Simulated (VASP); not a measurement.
## C: single point with PBE+D3(BJ)

The system is C, a slab with vacuum.

```xyz
4
Lattice="2.4657 0.0000 0.0000 -1.2329 2.1354 0.0000 0.0000 0.0000 17.5000" Properties=species:S:1:pos:R:3 pbc="T T T"
C     0.0000    1.4236    4.5000
C     1.2329    0.7118    4.5000
C     1.2329    0.7118    7.4800
C     0.0000    1.4236    7.4800
```

This cell differs from its parent crystal: layers slid over each other.

- Program: VASP 6.6.1
- Task: single point
- Functional: PBE
- Dispersion: D3(BJ)
- Potentials or basis: VASP PAW PBE potentials, release 64 (C)
- Cutoff: 520 eV
- k mesh: 15 × 15 × 1
- Occupations: gaussian, width 0.1 eV
- Spin: no spin polarisation
- Dipole correction: yes
- Further INCAR settings: ALGO = Normal; EDIFF = 1e-06; NBANDS = 16; NELMDL = -8

The largest force is 0.298 eV/Å. The dispersion energy per atom is -0.130 eV.

Forces in eV/Å, atoms in the order of the input:
```
C    0.000  0.000 -0.298
C    0.000  0.000 -0.298
C    0.000  0.000  0.298
C    0.000  0.000  0.298
```

Wall time 71 s on 1 thread of Intel Xeon 8481C, on a shared host, peak memory 0.21 GiB.

Caveat: the cell differs from its parent crystal (layers slid over each other).
